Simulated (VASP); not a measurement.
A run of VASP 6.6.1 is set up as follows.

Contents of INCAR:

```
SYSTEM = ZnO
ALGO = Normal ; EDIFF = 1E-6
ENCUT = 1340 ; GGA = PE
GGA_COMPAT = .FALSE. ; ISIF = 2
ISMEAR = 0 ; LASPH = .TRUE.
LCHARG = .FALSE. ; LREAL = .FALSE.
LWAVE = .FALSE. ; NBANDS = 26
NELM = 120 ; PREC = Accurate
SIGMA = 0.01
```

Contents of KPOINTS:

```
k-points
0
G
  12 12 6
  0 0 0
```

POSCAR

```
ZnO
1.0
    3.2353408614      0.0000000000      0.0000000000
   -1.6176704307      2.8018873759      0.0000000000
    0.0000000000      0.0000000000      5.2109518227
Zn O
2 2
Direct
    0.3333333333      0.6666666667     -0.0023477534
    0.6666666667      0.3333333333      0.4976522466
    0.3333333333      0.6666666667      0.3773477534
    0.6666666667      0.3333333333      0.8773477534
```

Potentials or basis: VASP PAW PBE potentials, release 64 (Zn, O_h).

Run with:

```sh
$ cat potpaw_PBE.64/Zn/POTCAR potpaw_PBE.64/O_h/POTCAR > POTCAR
$ mpirun -np 1 vasp_std > vasp.out
```

Question: Predict the pressure.

Answer: 7.0 GPa.

Question: Estimate the largest force.

Answer: 0.004 eV/Å.

Stress tensor (GPa, compression positive):
```
6.97 0.00 0.00
0.00 6.97 0.00
0.00 0.00 7.09
```

Caveat: the cell stands under pressure.

The PBE single point behind this (4 atoms in its input) took 4 min of wall time on one MPI rank of Intel Xeon Platinum 8488C (Sapphire Rapids). The host was shared with other jobs.
